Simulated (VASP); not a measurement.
# RbIr3 (Im-3m) in VASP: further runs

RbIr3 is run at these levels: PBE; tasks: relaxation of cell and atoms, single point.

All numbers are computed with VASP 6.6.1; they aren't measurements. Logs are shortened: lines on timing, memory, paths and dates and some standing lists are left out, and cuts for length are marked.

### 1 The cell of the first run

It takes space group Im-3m (No. 229, cubic). The conventional cell has a = 5.581 Å, b = 5.581 Å, c = 5.581 Å, α = 90.00°, β = 90.00°, γ = 90.00°. Rb (site symmetry m-3m) has 6 Ir at 2.79 Å within 3.7 Å. Ir (site symmetry 4/mmm) has 2 Rb at 2.79 Å and 4 Ir at 2.79 Å within 3.7 Å.

The cell was generated, and may not be a known phase.

### 2 Relaxation of cell and atoms, PBE

Contents of INCAR:

```
  ALGO = Normal
  EDIFF = 1E-7
  EDIFFG = -0.04
  ENCUT = 500
  GGA = PE
  GGA_COMPAT = F
  IBRION = 2
  ISIF = 3
  ISMEAR = 0
  LASPH = T
  LCHARG = F
  LREAL = F
  LWAVE = F
  NELM = 120
  NELMIN = 4
  NSW = 90
  PREC = Accurate
  SIGMA = 0.1
```

Contents of KPOINTS:

```
k-points
0
Gamma
  4 4 4
```

Contents of POSCAR:

```
RbIr3
1.0
   -2.7906107300      2.7906107300      2.7906107300
    2.7906107300     -2.7906107300      2.7906107300
    2.7906107300      2.7906107300     -2.7906107300
Rb Ir
1 3
Direct
    0.0000000000      0.0000000000      0.0000000000
    0.0000000000      0.5000000000      0.5000000000
    0.5000000000      0.0000000000      0.5000000000
    0.5000000000      0.5000000000      0.0000000000
```

Potentials or basis: VASP PAW PBE potentials, release 64 (Rb_sv, Ir).

Run with:

```sh
$ cat potpaw_PBE.64/Rb_sv/POTCAR potpaw_PBE.64/Ir/POTCAR > POTCAR
$ mpirun -np 1 vasp_std > vasp.out
```

OUTCAR:

```text
EDIFF = 1E-7
   EDIFFG = -0.04
   ENCUT = 500
   GGA = PE
   IBRION = 2
   ISIF = 3
   ISMEAR = 0
   LASPH = T
   LREAL = F
   NELM = 120
   NELMIN = 4
   NSW = 90
   PREC = Accurate

 ion  position               nearest neighbor table
   1  0.000  0.000  0.000-   2 2.79   3 2.79   4 2.79   2 2.79   3 2.79   4 2.79   2 3.95   3 3.95
                             2 3.95   3 3.95   4 3.95   3 3.95   4 3.95   2 3.95   3 3.95   2 3.95
   2  0.000  0.500  0.500-   1 2.79   3 2.79   4 2.79   1 2.79   4 2.79   3 2.79   1 3.95   1 3.95
                             1 3.95   1 3.95
   3  0.500  0.000  0.500-   1 2.79   2 2.79   4 2.79   4 2.79   1 2.79   2 2.79   1 3.95   1 3.95
                             1 3.95   1 3.95
   4  0.500  0.500  0.000-   1 2.79   2 2.79   3 2.79   3 2.79   2 2.79   1 2.79   1 3.95   1 3.95
                             1 3.95   1 3.95

  LATTYP: Found a body centered cubic cell.
 ALAT       =     5.5812214600

  Lattice vectors:

 A1 = (  -2.7906107300,   2.7906107300,   2.7906107300)
 A2 = (   2.7906107300,  -2.7906107300,   2.7906107300)
 A3 = (   2.7906107300,   2.7906107300,  -2.7906107300)

Analysis of symmetry for initial positions (statically):
=====================================================================
 Subroutine PRICEL returns:
 Original cell was already a primitive cell.

 Routine SETGRP: Setting up the symmetry group for a
 body centered cubic supercell.

 Subroutine GETGRP returns: Found 48 space group operations
 (whereof 48 operations were pure point group operations)
 out of a pool of 48 trial point group operations.

The static configuration has the point symmetry O_h .

Analysis of symmetry for dynamics (positions and initial velocities):
=====================================================================
 Subroutine PRICEL returns:
 Original cell was already a primitive cell.

 Routine SETGRP: Setting up the symmetry group for a
 body centered cubic supercell.

 Subroutine GETGRP returns: Found 48 space group operations
 (whereof 48 operations were pure point group operations)
 out of a pool of 48 trial point group operations.

The dynamic configuration has the point symmetry O_h .

 Subroutine INISYM returns: Found 48 space group operations
 (whereof 48 operations are pure point group operations),
 and found     1 'primitive' translations

----------------------------------------------------------------------------------------

                                     Primitive cell

  volume of cell :      86.9276

  direct lattice vectors                    reciprocal lattice vectors
    -2.790610730  2.790610730  2.790610730     0.000000000  0.179172249  0.179172249
     2.790610730 -2.790610730  2.790610730     0.179172249  0.000000000  0.179172249
     2.790610730  2.790610730 -2.790610730     0.179172249  0.179172249  0.000000000

  length of vectors
     4.833479569  4.833479569  4.833479569     0.253387824  0.253387824  0.253387824

  position of ions in fractional coordinates (direct lattice)
     0.000000000  0.000000000  0.000000000
     0.000000000  0.500000000  0.500000000
     0.500000000  0.000000000  0.500000000
     0.500000000  0.500000000  0.000000000

  ion indices of the primitive-cell ions
   primitive index   ion index
                 1           1
                 2           2
                 3           3
                 4           4

----------------------------------------------------------------------------------------

 KPOINTS: k-points

Automatic generation of k-mesh.
 Grid dimensions read from file:
 generate k-points for:    4    4    4

 Generating k-lattice:

  Cartesian coordinates                     Fractional coordinates (reciprocal lattice)
     0.000000000  0.044793062  0.044793062     0.250000000  0.000000000  0.000000000
     0.044793062  0.000000000  0.044793062     0.000000000  0.250000000  0.000000000
     0.044793062  0.044793062  0.000000000     0.000000000  0.000000000  0.250000000

  Length of vectors
     0.063346956  0.063346956  0.063346956

  Shift w.r.t. Gamma in fractional coordinates (k-lattice)
     0.000000000  0.000000000  0.000000000

 Subroutine IBZKPT returns following result:
 ===========================================

 Found      8 irreducible k-points:

 Following reciprocal coordinates:
            Coordinates               Weight
  0.000000  0.000000  0.000000      1.000000
  0.250000  0.000000  0.000000     12.000000
  0.500000  0.000000  0.000000      6.000000
  0.250000  0.250000  0.000000     24.000000
  0.250000  0.250000  0.250000      2.000000
 -0.250000  0.250000  0.250000      6.000000
  0.500000  0.500000  0.250000     12.000000
  0.500000  0.500000  0.500000      1.000000
   k-points           NKPTS =      8   k-points in BZ     NKDIM =      8   number of bands    NBANDS=     22
   number of dos      NEDOS =    301   number of ions     NIONS =      4
   total plane-waves  NPLWV =  46656
   dimension x,y,z NGX =    36 NGY =   36 NGZ =   36
   dimension x,y,z NGXF=    72 NGYF=   72 NGZF=   72
   ions per type =               1   3
   NGX,Y,Z   is equivalent  to a cutoff of  12.38, 12.38, 12.38 a.u.
   NGXF,Y,Z  is equivalent  to a cutoff of  24.76, 24.76, 24.76 a.u.
 SYSTEM =  unknown system
   PREC   = accura    normal or accurate (medium, high low for compatibility)
   ISTART =      0    job   : 0-new  1-cont  2-samecut
   ICHARG =      2    charge: 1-file 2-atom 10-const
   ISPIN  =      1    spin polarized calculation?
   LNONCOLLINEAR =      F non collinear calculations
   LSORBIT =      F    spin-orbit coupling
   LASPH  =      T    aspherical Exc in radial PAW
   ENCUT  =  500.0 eV  36.75 Ry    6.06 a.u.   8.81  8.81  8.81*2*pi/ulx,y,z
   NELM   =    120;   NELMIN=  4; NELMDL= -5     # of ELM steps
   EDIFF  = 0.1E-06   stopping-criterion for ELM
   LREAL  =      F    real-space projection
   EDIFFG = -.4E-01   stopping-criterion for IOM
   NSW    =     90    number of steps for IOM
   IBRION =      2    ionic relax: 0-MD 1-quasi-New 2-CG
   NFREE  =      1    steps in history (QN), initial steepest desc. (CG)
   ISIF   =      3    stress and relaxation
   ISYM   =      2    0-nonsym 1-usesym 2-fastsym
   POTIM  = 0.5000    time-step for ionic-motion
   TEBEG  =    0.0;   TEEND  =   0.0 temperature during run
   PSTRESS=    0.0 pullay stress
   NELECT =      36.0000    total number of electrons
   NUPDOWN=      -1.0000    fix difference up-down
   EMIN   =  10.00;   EMAX   =-10.00  energy-range for DOS
   EFERMI =   0.00;   METHOD = LEGACY
   ISMEAR =     0;   SIGMA  =   0.10  broadening in eV -4-tet -1-fermi 0-gaus
   EFERMI_NEDOS =   21; number of points for ismear=-14 and -15
   IALGO  =     38    algorithm
   IMIX   =      4    mixing-type and parameters
     AMIX     =   0.40;   BMIX     =  1.00
     AMIX_MAG =   1.60;   BMIX_MAG =  1.00
  volume/ion in A,a.u.               =      21.73       146.65
  Fermi-wavevector in a.u.,A,eV,Ry     =   1.220271  2.305978 20.259920  1.489062
  Thomas-Fermi vector in A             =   2.355495
   LORBIT       =      0    0 simple, 1 ext, 2 COOP (PROOUT), +10 PAW based schemes
   GGA     = PE    functional components
   LHFCALC =     F    Hartree Fock is set to
   AEXX    =    0.0000 exact exchange contribution
   IVDW    =     0    specifies the selected vdW correction
   LEPSILON=     F    determine dielectric tensor
   LRPA    =     F    only Hartree local field effects (RPA)
 conjugate gradient relaxation of ions
 non-spin polarized calculation
 Gauss-broadening in eV      SIGMA  =   0.10
  energy-cutoff  :      500.00
  volume of cell :       86.93
 maximum number of plane-waves:      2234
   NGX = 17   NGY = 17   NGZ = 17

--------------------------------------- Ionic step        1  -------------------------------------------

 number of electron      36.0000005 magnetization

 Free energy of the ion-electron system (eV)
  ---------------------------------------------------
  ext. energy  EPLUGINS =         0.00000000
  ---------------------------------------------------
  free energy    TOTEN  =       -19.45775389 eV

  energy without entropy =      -19.41497477  energy(sigma->0) =      -19.43636433

------------------------ aborting loop because EDIFF is reached ----------------------------------------

  FORCE on cell =-STRESS in cart. coord.  units (eV):
  Direction    XX          YY          ZZ          XY          YZ          ZX
  --------------------------------------------------------------------------------------
  -------------------------------------------------------------------------------------
  Total       -4.3508288     -4.3508288     -4.3508288      0.0000000      0.0000000     -0.0000000
  in kB      -80.1908487    -80.1908487    -80.1908487      0.0000000      0.0000000     -0.0000000
  external PRESSURE =     -80.1908487 kB  Pullay stress =       0.0000000 kB
[... 61 lines left out ...]
  energy  without entropy=      -19.5034907384  energy(sigma->0) =      -19.51523079

--------------------------------------- Ionic step        3  -------------------------------------------

 number of electron      36.0000002 magnetization

 Free energy of the ion-electron system (eV)
  ---------------------------------------------------
  ext. energy  EPLUGINS =         0.00000000
  ---------------------------------------------------
  free energy    TOTEN  =       -19.67281121 eV

  energy without entropy =      -19.64435039  energy(sigma->0) =      -19.65858080

 E-fermi :   4.9997     XC(G=0): -11.5933

 val. band max:        4.9732047603   @ k =   0.5000   0.0000   0.0000
 cond. band min:       5.0362913344   @ k =  -0.2500   0.2500   0.2500
 fundamental gap:      0.0630865741
 Fermi energy:         4.9997115882

 k-point     1 :       0.0000    0.0000    0.0000
  band No.  band energies     occupation
      1     -21.3256      2.00000
      2      -5.6253      2.00000
      3      -5.6253      2.00000
      4      -5.6253      2.00000
      5      -1.6534      2.00000
      6       0.5224      2.00000
[... 220 lines left out ...]
  FREE ENERGIE OF THE ION-ELECTRON SYSTEM (eV)
  ---------------------------------------------------
  free  energy   TOTEN  =       -19.6728112149 eV

  energy  without entropy=      -19.6443503855  energy(sigma->0) =      -19.65858080

 reached required accuracy - stopping structural energy minimisation
```

Wall time 38 s (1 thread of Intel Xeon 8481C, shared host); peak memory 0.21 GiB.

Results:

```
Free energy                           : -19.6728 eV
Relaxed volume                        : 19.82 Å³/atom
Relaxed cell                          : a = 4.688 Å, b = 4.688 Å, c = 4.688 Å, α = 109.47°, β = 109.47°, γ = 109.47°
Space group after relaxing (to 0.1 Å) : Im-3m (No. 229)
Energy gained by relaxing             : 53.8 meV/atom
Ionic steps                           : 3
Pressure after relaxing               : -0.1 GPa
Band gap on the k mesh                : zero (bands 18 and 19 overlap by 1.42 eV)
```

Step by step:
```csv
step,energy change (eV),largest force (eV/Å),pressure (GPa),volume (Å³)
1,0.0000,0.0000,-8.02,86.93
2,-0.0692,0.0000,9.55,73.95
3,-0.2151,0.0000,-0.09,79.29
```

Final structure:
```xyz
4
Lattice="-2.7064 2.7064 2.7064 2.7064 -2.7064 2.7064 2.7064 2.7064 -2.7064" Properties=species:S:1:pos:R:3 pbc="T T T"
Rb    0.0000    0.0000    0.0000
Ir    2.7064    0.0000    0.0000
Ir    0.0000    2.7064    0.0000
Ir    0.0000    0.0000    2.7064
```

Caveat: the k points lie up to 0.41 Å⁻¹ apart in the final cell, too coarse for converged energies and pressures of a metal; spin-orbit coupling is left out, which moves the levels of the heavy elements.

### 3 Single point, PBE, collinear spin

This run uses another cell than the first one, of 19.70 Å³/atom.

Contents of INCAR:

```
PREC     = Accurate       # precision mode
ENCUT    = 500            # plane-wave cutoff, eV
EDIFF    = 1E-6           # SCF threshold, eV
ISMEAR   = 0              # smearing method
SIGMA    = 0.1            # smearing width, eV
LREAL    = F              # projectors in reciprocal space
LASPH    = T              # aspherical terms in the spheres
NELM     = 200            # most SCF steps
ALGO     = Normal         # electronic algorithm
ISIF     = 2              # what is computed and relaxed
LWAVE    = F              # write WAVECAR
LCHARG   = F              # write CHGCAR
ISPIN    = 2              # spin polarisation
MAGMOM   = 0 1 1 1        # initial moments
LORBIT   = 11             # projections on sites
LMAXMIX  = 4              # l up to which the mixer works
GGA      = PE             # functional
NBANDS   = 30             # bands
GGA_COMPAT= F
```

Contents of KPOINTS:

```
Automatic mesh
0
Gamma
  4 4 4
```

Contents of POSCAR:

```
RbIr3
1.0
   -2.7006481663      2.7006481663      2.7006481663
    2.7006481663     -2.7006481663      2.7006481663
    2.7006481663      2.7006481663     -2.7006481663
Rb Ir
1 3
Direct
    0.0000000000      0.0000000000      0.0000000000
    0.0000000000      0.5000000000      0.5000000000
    0.5000000000      0.0000000000      0.5000000000
    0.5000000000      0.5000000000      0.0000000000
```

Potentials or basis: VASP PAW PBE potentials, release 64 (Rb_sv, Ir).

Run with:

```sh
$ cat potpaw_PBE.64/Rb_sv/POTCAR potpaw_PBE.64/Ir/POTCAR > POTCAR
$ mpirun -np 1 vasp_std > vasp.out
```

It used 62 s of CPU time on 1 thread of Intel Xeon 8481C, with other jobs on the host.

Results (log left out):

```
Free energy                                           : -19.6694 eV
Pressure                                              : 0.6 GPa
Band gap on the k mesh                                : zero (filled and empty bands overlap)
Net moment                                            : 0.00 μB per cell
Valence electrons inside the program's atomic spheres : Rb 7.50; Ir 8.01
```

Levels at points of the mesh, in eV from the Fermi level:
Spin up:
| k point | band 15 | band 16 | band 17 | band 18 | band 19 | band 20 |
| --- | --- | --- | --- | --- | --- | --- |
| (0.00, 0.00, 0.00) | -0.66 | -0.66 | 0.35 | 0.35 | 0.35 | 2.62 |
| (0.50, 0.00, 0.00) | -1.70 | -1.28 | -0.98 | -0.03 | 0.12 | 0.45 |
| (0.50, 0.50, 0.50) | -1.08 | -1.08 | 0.30 | 0.30 | 0.30 | 1.59 |
Spin down:
```csv
k point,band 15,band 16,band 17,band 18,band 19,band 20
"(0.00, 0.00, 0.00)",-0.66,-0.66,0.35,0.35,0.35,2.62
"(0.50, 0.00, 0.00)",-1.70,-1.28,-0.98,-0.03,0.12,0.45
"(0.50, 0.50, 0.50)",-1.08,-1.08,0.30,0.30,0.30,1.60
```

Caveat: the k points lie up to 0.41 Å⁻¹ apart, too coarse for converged energies and pressures of a metal; spin-orbit coupling is left out, which moves the levels of the heavy elements.

### 4 Single point, PBE

Contents of INCAR:

```
PREC     = Accurate       # precision mode
ENCUT    = 500            # plane-wave cutoff, eV
EDIFF    = 1E-6           # SCF threshold, eV
ISMEAR   = 0              # smearing method
SIGMA    = 0.1            # smearing width, eV
LREAL    = False          # projectors in reciprocal space
LASPH    = True           # aspherical terms in the spheres
NELM     = 120            # most SCF steps
ALGO     = Normal         # electronic algorithm
ISIF     = 2              # what is computed and relaxed
LWAVE    = False          # write WAVECAR
LCHARG   = False          # write CHGCAR
GGA      = PE             # functional
NBANDS   = 26             # bands
GGA_COMPAT= False
```

Contents of KPOINTS:

```
regular mesh
0
Gamma
  4 4 4
```

Contents of POSCAR:

```
RbIr3
1.0
   -2.7906107300      2.7906107300      2.7906107300
    2.7906107300     -2.7906107300      2.7906107300
    2.7906107300      2.7906107300     -2.7906107300
Rb Ir
1 3
Direct
    0.0000000000      0.0000000000      0.0000000000
    0.0000000000      0.5000000000      0.5000000000
    0.5000000000      0.0000000000      0.5000000000
    0.5000000000      0.5000000000      0.0000000000
```

Run with:

```sh
$ cat potpaw_PBE.64/Rb_sv/POTCAR potpaw_PBE.64/Ir/POTCAR > POTCAR
$ mpirun -np 1 vasp_std > vasp.out
```

Wall time 18 s (1 thread of Intel Xeon 8481C, shared host); peak memory 0.21 GiB.

Results (log left out):

```yaml
Free_energy: -19.4578 eV
Pressure: -8.0 GPa
Band_gap_on_the_k_mesh: zero (bands 18 and 19 overlap by 1.24 eV)
```

Levels at points of the mesh, in eV from the Fermi level:
```csv
k point,band 14,band 15,band 16,band 17,band 18,band 19,band 20,band 21
"(0.00, 0.00, 0.00)",-0.55,-0.55,-0.55,0.31,0.31,0.31,2.22,3.96
"(0.50, 0.00, 0.00)",-1.54,-1.39,-1.09,-0.84,-0.01,0.11,0.23,0.30
"(0.50, 0.50, 0.50)",-0.89,-0.89,-0.89,0.28,0.28,0.28,1.63,1.63
```

Caveat: the k points lie up to 0.40 Å⁻¹ apart, too coarse for converged energies and pressures of a metal; spin-orbit coupling is left out, which moves the levels of the heavy elements.

### 5 Overview

| task | spin | cell | gap on the mesh (eV) | pressure (GPa) |
| --- | --- | --- | --- | --- |
| relaxation of cell and atoms | off | relaxed from a = 4.833 Å, angles 109.5°, 4 atoms | none | -0.1 |
| single point | collinear | a = 4.678 Å, angles 109.5°, 4 atoms | none | 0.6 |
| single point | off | a = 4.833 Å, angles 109.5°, 4 atoms | none | -8.0 |

Alike in all rows: level PBE; potentials or basis VASP PAW PBE potentials, release 64 (Rb_sv, Ir); k mesh 4 × 4 × 4; cutoff (eV) 500; smearing gaussian 0.1 eV.

Caveats: all runs use coarse meshes; spin-orbit coupling is left out, which moves the levels of the heavy elements.

Total energies depend on the potentials used, so only differences within one code and one set of settings carry meaning.

The gap in the log of VASP goes by the Fermi energy; the results here count the filled bands.